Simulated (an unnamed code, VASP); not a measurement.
# TiTe2: VASP beside the unnamed code

```xyz
3
Lattice="3.7770 0.0000 0.0000 -1.8885 3.2710 0.0000 0.0000 0.0000 6.4980" Properties=species:S:1:pos:R:3 pbc="T T T"
Te    0.0000    2.1807    4.7903
Te    1.8885    1.0903    1.7077
Ti    0.0000    0.0000    0.0000
```

Alike in both runs: functional BLYP; k mesh 8 × 8 × 4; occupations fermi-dirac, width 0.05 eV; no spin polarisation.

|  | VASP | unnamed code |
| --- | --- | --- |
| version | VASP 6.6.1 | unnamed code |
| potentials or method | VASP PAW PBE potentials, release 64 (Te, Ti_sv) | unnamed-code PAW |
| plane-wave cutoff (eV) | 520 | 420 |
| valence electrons in the cell | 24 | 44 |
| task | single point | band structure |

The unnamed code gave:

* gap on the k mesh at the Fermi level (eV): none
* pressure (GPa): 5.2
* traceless stress, the component that is largest in VASP (GPa): -0.44
* rms of the force components (eV/Å): 0.018

Question: What did VASP give for the same quantities?

Answer: gap on the k mesh at the Fermi level (eV): none; pressure (GPa): 5.4; traceless stress, the component that is largest in VASP (GPa): -0.41; rms of the force components (eV/Å): 0.037.

VASP's potentials were made for PBE, not for BLYP. Atom by atom the forces differ by 0.019 eV/Å (rms over components). A gap of «none» marks a metal or a gap that the smearing closes. With one functional, cell and mesh, what is left measures potentials, basis and numerics. VASP's potentials hold 24 valence electrons a cell and the unnamed code's 44, so a difference there can come from the potentials and not from the codes.

Neither program's run includes spin-orbit coupling.

Cost of the runs:

|  | VASP | unnamed code |
| --- | --- | --- |
| wall time | not given | 2.6 s |
| run on | 1 core | 2 threads |
| processor | AMD EPYC 9R45 (Zen 5) | Intel Xeon 6975P-C (Granite Rapids) |
| launch command | `mpirun -np 1 vasp_std > vasp.out` | `dft run input.yaml --threads 2 --pin off --max-ram 5632MiB --backend cpu --events-out ev --progress --plain --runs-dir out` |

Each time is that of a single run on a shared host, so it is rough. A run may also have computed things that aren't shown. The unnamed code was a development build.
